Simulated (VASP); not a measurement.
Wanted: the native input for a VASP 6.6.1 run.

* Task: relaxation of cell and atoms
* Functional: PBE
* Potentials or basis: VASP PAW PBE potentials, release 64 (H, Mo_sv)
* Cutoff: 600 eV
* k mesh: 6 × 6 × 6
* Occupations: gaussian, width 0.1 eV
* Spin: no spin polarisation
* Dipole correction: no
* Further INCAR settings: ALGO = Normal; EDIFF = 1e-06; IBRION = 2; EDIFFG = -0.04; NSW = 90; ISIF = 3

The structure of MoH3 lies in POSCAR:

```
MoH3
1.0
    3.6227471200      0.0000000000      0.0000000000
    0.0000000000      3.6227471200      0.0000000000
    0.0000000000      0.0000000000      3.6227471200
H Mo
3 1
Direct
    0.5000000000      0.0000000000      0.0000000000
    0.0000000000      0.5000000000      0.0000000000
    0.0000000000      0.0000000000      0.5000000000
    0.0000000000      0.0000000000      0.0000000000
```

The cell was generated, and may not be a known phase.

The input as run:

INCAR

```
SYSTEM = MoH3
  PREC = Accurate
  ENCUT = 600
  EDIFF = 1E-6
  ISMEAR = 0
  SIGMA = 0.1
  LREAL = .FALSE.
  LASPH = .TRUE.
  NELM = 100
  ALGO = Normal
  ISIF = 3
  LWAVE = .FALSE.
  LCHARG = .FALSE.
  GGA = PE
  IBRION = 2
  NSW = 90
  EDIFFG = -0.04
```

KPOINTS

```
Automatic mesh
0
G
  6 6 6
  0 0 0
```

Potentials or basis: VASP PAW PBE potentials, release 64 (H, Mo_sv).

Run with:

```bash
$ cat potpaw_PBE.64/H/POTCAR potpaw_PBE.64/Mo_sv/POTCAR > POTCAR
$ mpirun -np 1 vasp_std > vasp.out
```

It gave:

The relaxed volume is 10.99 Å³/atom. The relaxed cell is a = 3.529 Å, b = 3.529 Å, c = 3.529 Å, α = 90.00°, β = 90.00°, γ = 90.00° and the space group after relaxing (to 0.1 Å) is Pm-3m (No. 221). The energy gained by relaxing is 16.3 meV/atom and the ionic steps are 3. The pressure after relaxing is -0.1 GPa and the band gap on the k mesh is zero (an odd number of electrons rules out a gap without spin polarisation).

Caveat: an odd number of electrons without spin polarisation forces a metal; a magnetic or distorted state may lie lower.

Run time: 18 s on 1 thread of AMD EPYC 9R45 96-Core Processor (Zen 5), with other jobs on the host, peak memory 0.15 GiB.
